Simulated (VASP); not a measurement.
Cu: single point with LDA

Crystal: Cu.

```
Cu
1.0
    -2.88559    2.88559    2.75216
     2.88559   -2.88559    2.75216
     2.88559    2.88559   -2.75216
Cu
7
Cartesian
  1.0092 1.0098 -1.1197
  1.5169 -1.2809 1.3545
  2.9868 0.1277 0.0300
  -1.2798 1.5159 1.3576
  0.1263 2.9865 0.0290
  -0.2808 -0.2820 2.7836
  1.2118 1.2131 1.5280
```

```json
{
  "Program": "VASP 6.6.1",
  "Task": "single point",
  "Functional": "LDA",
  "Potentials or basis": "VASP PAW LDA potentials, release 64 (Cu)",
  "Cutoff": "520 eV",
  "k mesh": "2 × 2 × 2, shifted",
  "Occupations": "gaussian, width 0.05 eV",
  "Spin": "no spin polarisation",
  "Dipole correction": "no",
  "Further INCAR settings": "ALGO = Normal; EDIFF = 1e-06; NBANDS = 48"
}
```

```json
{
  "Pressure": "-9.4 GPa",
  "Largest force": "0.448 eV/Å",
  "Band gap on the k mesh": "zero (an odd number of electrons rules out a gap without spin polarisation)"
}
```

Forces on the atoms (eV/Å):
```
Cu   0.240  0.234 -0.297
Cu  -0.011 -0.074  0.082
Cu  -0.001 -0.078  0.081
Cu  -0.079 -0.002  0.075
Cu  -0.078 -0.003  0.085
Cu  -0.028 -0.029  0.010
Cu  -0.043 -0.048 -0.035
```

Stress tensor (GPa, compression positive):
```
 -3.29   2.38   0.70
  2.38  -3.29   0.70
  0.70   0.70 -21.50
```

Levels at points of the mesh, in eV from the Fermi level:
```tsv
k point	band 35	band 36	band 37	band 38	band 39	band 40	band 41	band 42
(0.25, 0.25, 0.25)	-1.01	-1.00	-0.93	-0.91	-0.71	4.67	5.07	5.50
```

Run time: 24 s on 1 thread of Intel Xeon 8481C (shared host), peak memory 0.19 GiB.

Caveat: the k points lie up to 0.79 Å⁻¹ apart, too coarse for converged energies and pressures of a metal.
